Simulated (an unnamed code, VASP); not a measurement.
# One calculation of Te6Mo3H, two programs

The input INCAR:

```
ALGO = Normal ; EDIFF = 1E-6
ENCUT = 400 ; GGA = PS
GGA_COMPAT = False ; ISIF = 2
ISMEAR = 0 ; IVDW = 12
LASPH = True ; LCHARG = False
LREAL = False ; LWAVE = False
NBANDS = 50 ; NELM = 120
PREC = Accurate ; SIGMA = 0.05
```

Contents of KPOINTS:

```
k-points
0
Gamma
  9 9 2
```

The input POSCAR:

```
Te6Mo3H
1.0
    3.4334342720      0.0000000000      0.0000000000
   -1.7167171360      2.9734413017      0.0000000000
    0.0000000000      0.0000000000     20.7704294686
Te Mo H
6 3 1
Direct
    0.0000000000      0.0000000000      0.9125759363
    0.3333333333      0.6666666667      0.5917818730
    0.3333333333      0.6666666667      0.2333053354
    0.3333333333      0.6666666667      0.7666946646
    0.3333333333      0.6666666667      0.4082181270
    0.0000000000      0.0000000000      0.0874240637
    0.0000000000      0.0000000000      0.6791511892
    0.0000000000      0.0000000000      0.3208488108
    0.3333333333      0.6666666667      0.0000000000
   -0.3023098300     -0.0261549150      0.7523436347
```

Input for the unnamed code:

```yaml
crystal:
  lattice:
    - [3.433434272, 0.0, 0.0]
    - [-1.716717136, 2.9734413017, 0.0]
    - [0.0, 0.0, 20.7704294686]
  atoms:
    - { symbol: Te, position: [0.0, 0.0, 0.9125759363] }
    - { symbol: Te, position: [0.3333333333, 0.6666666667, 0.591781873] }
    - { symbol: Te, position: [0.3333333333, 0.6666666667, 0.2333053354] }
    - { symbol: Te, position: [0.3333333333, 0.6666666667, 0.7666946646] }
    - { symbol: Te, position: [0.3333333333, 0.6666666667, 0.408218127] }
    - { symbol: Te, position: [0.0, 0.0, 0.0874240637] }
    - { symbol: Mo, position: [0.0, 0.0, 0.6791511892] }
    - { symbol: Mo, position: [0.0, 0.0, 0.3208488108] }
    - { symbol: Mo, position: [0.3333333333, 0.6666666667, 0.0] }
    - { symbol: H, position: [-0.30230983, -0.026154915, 0.7523436347] }
basis:
  ecutwfc: 420
kpoints:
  mp_grid: { grid: [9, 9, 2] }
hamiltonian:
  xc: pbesol
  pseudopotentials: { kind: paw, paw: { folder: soft_1 } }
  dispersion: d3bj
scf:
  occupations: { method: gaussian, width: 0.05 }
output:
  forces: true
  stress: true
  eigenvalues: true
  write_density: true
  write_potential: true
  elf: true
  volumetric_format: npy
```

Alike in both runs: task single point; functional PBEsol; dispersion D3(BJ); k mesh 9 × 9 × 2; occupations gaussian, width 0.05 eV; no spin polarisation.

```csv
,VASP,unnamed code
version,VASP 6.6.1,unnamed code
potentials or method,"VASP PAW PBE potentials, release 64 (Te, Mo_sv, H)","scalar-relativistic, plane waves, PAW"
plane-wave cutoff (eV),400,420
valence electrons in the cell,79,139
```

VASP gave:

- gap on the k mesh at the Fermi level (eV): none
- pressure (GPa): 9.4
- traceless stress, the component that is largest in VASP (GPa): 10.50
- rms of the force components (eV/Å): 5.948

Question: What did the unnamed code give for the same quantities?

Answer: gap on the k mesh at the Fermi level (eV): none; pressure (GPa): 9.5; traceless stress, the component that is largest in VASP (GPa): 10.58; rms of the force components (eV/Å): 6.000.

VASP's potentials were made for PBE, not for PBEsol, and the unnamed code warns of the same on its side. Atom by atom the forces differ by 0.057 eV/Å (rms over components). A gap of «none» marks a metal or a gap that the smearing closes. VASP's potentials hold 79 valence electrons a cell and the unnamed code's 139, so a difference there can come from the potentials and not from the codes.

Neither program's run includes spin-orbit coupling.

Time and hardware:

- unnamed code: 19 s of wall time on 4 threads of an AMD EPYC 9R45 (Zen 5), started by `dft run input.yaml --threads 4 --pin off --max-ram 8192MiB --backend cpu --events-out ev --progress --plain --runs-dir out`.

Each time is that of a single run on a host shared with other jobs, which can slow it. A time includes anything else that the run computed. The unnamed code was a development build. These times show the scale of the cost.
